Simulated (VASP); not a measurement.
Set up this calculation in VASP 6.6.1, as the native input.

```yaml
Task: single point
Functional: PBE
Potentials_or_basis: VASP PAW PBE potentials, release 64 (Li_sv, O)
Cutoff: 750 eV
k_mesh: 8 × 8 × 8
Occupations: gaussian, width 0.02 eV
Spin: no spin polarisation
Dipole_correction: no
Further_INCAR_settings: ALGO = Normal; EDIFF = 1e-06; NBANDS = 13
```

The structure of Li2O lies in POSCAR:

```
Li2O
1.0
    0.0000000000      2.3705169900      2.3705169900
    2.3705169900      0.0000000000      2.3705169900
    2.3705169900      2.3705169900      0.0000000000
Li O
2 1
Direct
    0.2500000000      0.2500000000      0.2500000000
    0.7500000000      0.7500000000      0.7500000000
    0.0000000000      0.0000000000      0.0000000000
```

This cell differs from its parent crystal: strained.

These files were run (other wordings do the same):

INCAR

```
SYSTEM = Li2O
PREC = Accurate
ENCUT = 750
EDIFF = 1E-6
ISMEAR = 0
SIGMA = 0.02
LREAL = .FALSE.
LASPH = .TRUE.
NELM = 120
ALGO = Normal
ISIF = 2
LWAVE = .FALSE.
LCHARG = .FALSE.
GGA = PE
NBANDS = 13
GGA_COMPAT = .FALSE.
```

KPOINTS

```
Automatic mesh
0
G
  8 8 8
  0 0 0
```

Potentials or basis: VASP PAW PBE potentials, release 64 (Li_sv, O).

The run is started by

```console
$ cat potpaw_PBE.64/Li_sv/POTCAR potpaw_PBE.64/O/POTCAR > POTCAR
$ mpirun -np 1 vasp_std > vasp.out
```

Results of the run:

```yaml
Pressure: -5.5 GPa
Band_gap_on_the_k_mesh: 4.72 eV, direct
```

Caveat: the cell differs from its parent crystal (strained).

It took 16 s on 1 thread of Intel(R) Xeon(R) Platinum 8259CL CPU @ 2.50GHz (Skylake/Cascade Lake), on a shared host, peak memory 0.16 GiB.
